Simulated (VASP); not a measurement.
A run of VASP 6.6.1:

INCAR

```
PREC = Accurate
ENCUT = 520
EDIFF = 1E-6
ISMEAR = 0
SIGMA = 0.05
LREAL = F
LASPH = T
NELM = 120
ALGO = Normal
ISIF = 2
LWAVE = F
LCHARG = T
LELF = T
LVHAR = T
NBANDS = 67
GGA_COMPAT = F
NELMDL = -8
```

Contents of KPOINTS:

```
Automatic mesh
0
Gamma
  3 3 1
```

File POSCAR:

```
H7C17Cl3
1.0
    5.0487420000      0.0000000000      0.0000000000
    2.5243710000      4.3723390000      0.0000000000
    0.0000000000      0.0000000000     16.4864260000
H C Cl
7 17 3
Direct
    0.1666667848      0.1666666285      0.0606559602
    0.6666667848      0.1666666285      0.0606559602
    0.1666666285      0.6666667429      0.0606559602
    0.6666666285      0.6666667429      0.0606559602
    0.8134545655      0.8182496828      0.4146466311
    0.0227382471      0.7717690691      0.5600102169
    0.1068380676      1.0403447674      0.5062281540
    0.1666667848      0.1666666285      0.1273775165
    0.6666667848      0.1666666285      0.1273775165
    0.1666666285      0.6666667429      0.1273775165
    0.6666666285      0.6666667429      0.1273775165
   -0.1666666285      0.3333332571      0.1586326230
    0.3333333715      0.3333332571      0.1586326230
   -0.1666665867      0.8333333715      0.1586326230
    0.3333334133      0.8333333715      0.1586326230
   -0.1612964626      0.3371399153      0.2588365726
    0.3357209716      0.3386706749      0.2531657255
   -0.1602998705      0.8346390799      0.2537986098
    0.3344780093      0.8331270745      0.2533563066
    0.0035414313      0.0050021282      0.2744164199
    0.5018978473      0.0019300882      0.2796385948
    0.0076661944      0.5051259749      0.2825168414
    0.5065013880      0.5019956138      0.2737613355
    0.1765581518      0.8005092926      0.5185461664
    0.4612967213     -0.0082868689      0.3890951865
    0.1314318484      0.6173302207      0.4138430003
    0.5529584915      0.5936497605      0.5519631726
```

Potentials or basis: VASP PAW LDA potentials, release 64 (H, C, Cl).

Command:

```bash
$ cat potpaw_LDA.64/H/POTCAR potpaw_LDA.64/C/POTCAR potpaw_LDA.64/Cl/POTCAR > POTCAR
$ mpirun -np 1 vasp_std > vasp.out
```

Hardware: 1 thread of Intel Xeon 8259CL (shared host).

Question: How long does it take, and how much memory?

Answer: It took 10 min on 1 thread of Intel Xeon 8259CL (shared host), peak memory 0.4 GiB. Counts: scf iterations 28, k points 5.
